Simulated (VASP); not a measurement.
Set up this calculation in VASP 6.6.1, as the native input.

```yaml
Task: single point
Functional: PBE
Potentials_or_basis: VASP PAW PBE potentials, release 64 (Mg, Se)
Cutoff: 600 eV
k_mesh: 3 × 3 × 4
Occupations: gaussian, width 0.2 eV
Spin: no spin polarisation
Dipole_correction: no
Further_INCAR_settings: ALGO = Normal; EDIFF = 1e-06; NBANDS = 20
```

The structure of Mg5Se2 lies in POSCAR:

```
Mg5Se2
1.0
    6.5536643583      0.0000000000      0.0000000000
   -3.2768321791      5.6756398221      0.0000000000
    0.0000000000      0.0000000000      5.4898969138
Mg Se
5 2
Direct
    0.5000000000      0.0000000000      0.3108570101
    0.0000000000      0.5000000000      0.3108570101
    0.5000000000      0.5000000000      0.3108570101
    0.0000000000      0.0000000000      0.5762769835
    0.0000000000      0.0000000000      0.0730930119
    0.3333333333      0.6666666667      0.6254134271
    0.6666666667      0.3333333333      0.6254134271
```

The cell was generated, and may not be a known phase.

These files were run (other wordings do the same):

INCAR

```
SYSTEM = Mg5Se2
PREC = Accurate
ENCUT = 600
EDIFF = 1E-6
ISMEAR = 0
SIGMA = 0.2
LREAL = .False.
LASPH = .True.
NELM = 120
ALGO = Normal
ISIF = 2
LWAVE = .False.
LCHARG = .False.
GGA = PE
NBANDS = 20
GGA_COMPAT = .False.
```

KPOINTS

```
Automatic mesh
0
Gamma
  3 3 4
  0 0 0
```

Potentials or basis: VASP PAW PBE potentials, release 64 (Mg, Se).

The run is started by

```sh
$ cat potpaw_PBE.64/Mg/POTCAR potpaw_PBE.64/Se/POTCAR > POTCAR
$ mpirun -np 1 vasp_std > vasp.out
```

Results of the run:

The pressure is 0.3 GPa and the largest force is 0.010 eV/Å. The band gap on the k mesh is zero (bands 11 and 12 overlap by 1.08 eV).

Caveat: the k points lie up to 0.37 Å⁻¹ apart, too coarse for converged energies and pressures of a metal.

Wall time 39 s on 1 thread of Intel Xeon 8481C, with other jobs on the host, peak memory 0.36 GiB.
